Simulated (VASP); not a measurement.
# GaN (P6_3mc) in VASP: single point with HSE06

Aim: the single point of GaN with HSE06.

All numbers are computed with VASP 6.6.1; they aren't measurements. Logs are shortened: lines on timing, memory, paths and dates and some standing lists are left out, and cuts for length are marked.

## (1) The cell of the first run

The structure is hexagonal, space group P6_3mc (No. 186). Conventional cell: a = 3.219 Å, b = 3.219 Å, c = 5.244 Å, α = 90.00°, β = 90.00°, γ = 120.00°. Within 2.6 Å of Ga (site symmetry 3m) lie 4 N at 1.97 to 1.98 Å. N (site symmetry 3m) has 4 Ga at 1.97 to 1.98 Å within 2.6 Å.

## (2) Single point, HSE06

Input file POSCAR:

```
GaN
1.0
    3.2186213459      0.0000000000      0.0000000000
   -1.6093106730      2.7874078507      0.0000000000
    0.0000000000      0.0000000000      5.2435339944
Ga N
2 2
Direct
    0.6666666667      0.3333333333      0.4991368701
    0.3333333333      0.6666666667      0.9991368701
    0.6666666667      0.3333333333      0.8758631301
    0.3333333333      0.6666666667      0.3758631300
```

Input file INCAR.step1:

```
  PREC = Accurate
  ENCUT = 520
  EDIFF = 1E-5
  ISMEAR = -1
  SIGMA = 0.01
  LREAL = False
  LASPH = True
  NELM = 80
  ALGO = Normal
  ISIF = 2
  LWAVE = True
  GGA = PE
  NBANDS = 26
  KPAR = 2
```

Input file INCAR.step2:

```
  PREC = Accurate
  ENCUT = 520
  EDIFF = 1E-6
  ISMEAR = -1
  SIGMA = 0.01
  LREAL = False
  LASPH = True
  NELM = 80
  ALGO = Normal
  ISIF = 2
  LWAVE = False
  LCHARG = True
  GGA = PE
  LHFCALC = True
  HFSCREEN = 0.2079
  PRECFOCK = Normal
  LVHAR = True
  ISTART = 1
  NBANDS = 26
  KPAR = 2
```

Input file KPOINTS:

```
Automatic mesh
0
Gamma
  6 6 4
```

Potentials or basis: VASP PAW PBE potentials, release 64 (Ga_d, N).

Run with:

```bash
$ cat potpaw_PBE.64/Ga_d/POTCAR potpaw_PBE.64/N/POTCAR > POTCAR
$ cp INCAR.step1 INCAR
$ mpirun -np 2 vasp_std > vasp.out
$ cp INCAR.step2 INCAR
$ mpirun -np 2 vasp_std > vasp.out
```

OUTCAR:

```text
PREC = Accurate
   ENCUT = 520
   EDIFF = 1E-6
   ISMEAR = -1
   LREAL = False
   LASPH = True
   NELM = 80
   ISIF = 2
   GGA = PE
   LHFCALC = True
   HFSCREEN = 0.2079
   PRECFOCK = Normal
   ISTART = 1

 ion  position               nearest neighbor table
   1  0.667  0.333  0.499-   4 1.97   4 1.97   4 1.97   3 1.98
   2  0.333  0.667  0.999-   3 1.97   3 1.97   3 1.97   4 1.98
   3  0.667  0.333  0.876-   2 1.97   2 1.97   2 1.97   1 1.98
   4  0.333  0.667  0.376-   1 1.97   1 1.97   1 1.97   2 1.98

  LATTYP: Found a hexagonal cell.
 ALAT       =     3.2186213459
 C/A-ratio  =     1.6291242215

  Lattice vectors:

 A1 = (   3.2186213459,   0.0000000000,   0.0000000000)
 A2 = (  -1.6093106730,   2.7874078507,   0.0000000000)
 A3 = (   0.0000000000,   0.0000000000,   5.2435339944)

Analysis of symmetry for initial positions (statically):
=====================================================================
 Subroutine PRICEL returns:
 Original cell was already a primitive cell.

 Routine SETGRP: Setting up the symmetry group for a
 hexagonal supercell.

 Subroutine GETGRP returns: Found 12 space group operations
 (whereof  6 operations were pure point group operations)
 out of a pool of 24 trial point group operations.

The static configuration has the point symmetry C_3v.
 The point group associated with its full space group is C_6v.

Analysis of symmetry for dynamics (positions and initial velocities):
=====================================================================
 Subroutine PRICEL returns:
 Original cell was already a primitive cell.

 Routine SETGRP: Setting up the symmetry group for a
 hexagonal supercell.

 Subroutine GETGRP returns: Found 12 space group operations
 (whereof  6 operations were pure point group operations)
 out of a pool of 24 trial point group operations.

The dynamic configuration has the point symmetry C_3v.
 The point group associated with its full space group is C_6v.

 Subroutine INISYM returns: Found 12 space group operations
 (whereof  6 operations are pure point group operations),
 and found     1 'primitive' translations

[... 95 lines left out ...]
   LREAL  =      F    real-space projection
   EDIFFG = 0.1E-04   stopping-criterion for IOM
   NSW    =      0    number of steps for IOM
   IBRION =     -1    ionic relax: 0-MD 1-quasi-New 2-CG
   NFREE  =      0    steps in history (QN), initial steepest desc. (CG)
   ISIF   =      2    stress and relaxation
   ISYM   =      3    0-nonsym 1-usesym 2-fastsym
   POTIM  = 0.5000    time-step for ionic-motion
   TEBEG  =    0.0;   TEEND  =   0.0 temperature during run
   PSTRESS=    0.0 pullay stress
   NELECT =      36.0000    total number of electrons
   NUPDOWN=      -1.0000    fix difference up-down
   EMIN   =  10.00;   EMAX   =-10.00  energy-range for DOS
   EFERMI =   0.00;   METHOD = LEGACY
   ISMEAR =    -1;   SIGMA  =   0.01  broadening in eV -4-tet -1-fermi 0-gaus
   EFERMI_NEDOS =   21; number of points for ismear=-14 and -15
   IALGO  =     38    algorithm
   IMIX   =      1    mixing-type and parameters
     AMIX     =   0.40;   BMIX     =  1.00
     AMIX_MAG =   1.60;   BMIX_MAG =  1.00
  volume/ion in A,a.u.               =      11.76        79.37
  Fermi-wavevector in a.u.,A,eV,Ry     =   1.497422  2.829717 30.507965  2.242272
  Thomas-Fermi vector in A             =   2.609312
   LORBIT       =      0    0 simple, 1 ext, 2 COOP (PROOUT), +10 PAW based schemes
   GGA     = PE    functional components
   LHFCALC =     T    Hartree Fock is set to
   PRECFOCK=normal    Normal, Fast or Accurate (Low or Medium for compatibility)
   ENCUT4O =  -1.0   cutoff for four orbital integrals eV
   NKREDX  =     1    reduce k-point grid by
   NKREDY  =     1    reduce k-point grid by
   NKREDZ  =     1    reduce k-point grid by
   AEXX    =    0.2500 exact exchange contribution
   HFSCREEN=    0.2079 screening length (either q_TF or 0.3 A-1)
   HFSCREENC=   0.2079 screening length for correlation (either q_TF or 0.3 A-1)
   ENCUTFOCK=  -1.0 apply spherical cutoff to Coloumb kernel
   IVDW    =     0    specifies the selected vdW correction
   LEPSILON=     F    determine dielectric tensor
   LRPA    =     F    only Hartree local field effects (RPA)
 non-spin polarized calculation
  energy-cutoff  :      520.00
  volume of cell :       47.04
 maximum number of plane-waves:      1290
 NGX is ok and might be reduce to    24

 number of electron      35.9999956 magnetization

 Free energy of the ion-electron system (eV)
  ---------------------------------------------------
  ext. energy  EPLUGINS =         0.00000000
  ---------------------------------------------------
  free energy    TOTEN  =       -29.48540942 eV

  energy without entropy =      -29.48540942  energy(sigma->0) =      -29.48540942

 E-fermi :   4.4604     XC(G=0):  -9.4431

 val. band max:        4.1995047737   @ k =   0.0000   0.0000   0.0000
 cond. band min:       7.1520127864   @ k =   0.0000   0.0000   0.0000
 fundamental gap:      2.9525080127
 Fermi energy:         4.4603936468

 k-point     1 :       0.0000    0.0000    0.0000
  band No.  band energies     occupation
      1     -13.0392      2.00000
      2     -12.5474      2.00000
      3     -11.3770      2.00000
      4     -11.3613      2.00000
      5     -11.3613      2.00000
      6     -11.3068      2.00000
[... 598 lines left out ...]
     25      19.5503      0.00000
     26      19.5548      0.00000

------------------------ aborting loop because EDIFF is reached ----------------------------------------

  FORCE on cell =-STRESS in cart. coord.  units (eV):
  Direction    XX          YY          ZZ          XY          YZ          ZX
  --------------------------------------------------------------------------------------
  -------------------------------------------------------------------------------------
  Total       -1.7998717     -1.7998717     -1.9158303      0.0000000      0.0000000     -0.0000000
  in kB      -61.2995990    -61.2995990    -65.2488881      0.0000000      0.0000000     -0.0000000
  external PRESSURE =     -62.6160287 kB  Pullay stress =       0.0000000 kB

 VOLUME and BASIS-vectors are now :
 -----------------------------------------------------------------------------
  energy-cutoff  :      520.00
  volume of cell :       47.04
      direct lattice vectors                 reciprocal lattice vectors
     3.218621346  0.000000000  0.000000000     0.310692030  0.179378127  0.000000000
    -1.609310673  2.787407851  0.000000000     0.000000000  0.358756254  0.000000000
     0.000000000  0.000000000  5.243533994     0.000000000  0.000000000  0.190711074

 POSITION                                       TOTAL-FORCE (eV/Angst)
 -----------------------------------------------------------------------------------
      1.60931      0.92914      2.61724         0.000000     -0.000000     -0.018322
     -0.00000      1.85827      5.23901         0.000000      0.000000     -0.018322
      1.60931      0.92914      4.59262        -0.000000     -0.000000      0.018322
     -0.00000      1.85827      1.97085        -0.000000     -0.000000      0.018322
 -----------------------------------------------------------------------------------
    total drift:                                0.000001     -0.000004     -0.000923

  FREE ENERGIE OF THE ION-ELECTRON SYSTEM (eV)
  ---------------------------------------------------
  free  energy   TOTEN  =       -29.4854094199 eV

  energy  without entropy=      -29.4854094199  energy(sigma->0) =      -29.48540942
```

OUTCAR.step1:

```text
PREC = Accurate
   ENCUT = 520
   EDIFF = 1E-5
   ISMEAR = -1
   LREAL = False
   LASPH = True
[... 834 lines left out ...]
     -0.00000      1.85827      5.23901        -0.000000      0.000000     -0.000358
      1.60931      0.92914      4.59262        -0.000000      0.000000      0.000358
     -0.00000      1.85827      1.97085         0.000000     -0.000000      0.000358
 -----------------------------------------------------------------------------------
    total drift:                               -0.000001     -0.000001     -0.000850

  FREE ENERGIE OF THE ION-ELECTRON SYSTEM (eV)
  ---------------------------------------------------
  free  energy   TOTEN  =       -24.3231145504 eV

  energy  without entropy=      -24.3231145504  energy(sigma->0) =      -24.32311455
```

It took 1.8 h on 2 MPI ranks of Intel Xeon Platinum 8259CL at 2.50GHz (Skylake/Cascade Lake), shared host; peak memory 0.28 GiB.

What came out:

| Property | Result |
| --- | --- |
| Free energy | -29.4854 eV |
| Pressure | -6.3 GPa |
| Largest force | 0.018 eV/Å |
| Band gap on the k mesh | 2.95 eV |

Forces on the atoms (eV/Å):
```
Ga   0.000  0.000 -0.018
Ga   0.000  0.000 -0.018
N    0.000  0.000  0.018
N    0.000  0.000  0.018
```

Stress tensor (GPa, compression positive):
```
-6.13  0.00  0.00
 0.00 -6.13  0.00
 0.00  0.00 -6.52
```

Levels at points of the mesh, in eV from the valence-band top:
```tsv
k point	band 15	band 16	band 17	band 18	band 19	band 20	band 21	band 22
(0.00, 0.00, 0.00)	-1.08	-0.03	0.00	0.00	2.95	5.47	10.76	11.28
(0.50, 0.00, 0.00)	-4.36	-2.85	-2.25	-1.04	6.25	6.80	7.30	10.18
(0.00, 0.00, 0.50)	-0.56	-0.56	-0.56	-0.56	5.45	5.45	9.89	9.89
(0.50, 0.00, 0.50)	-2.02	-2.02	-1.97	-1.97	5.56	5.56	9.13	9.13
```

Caveat: the cell stands under tension; the PAW data sets were made with another functional, which shifts forces and pressure a little.
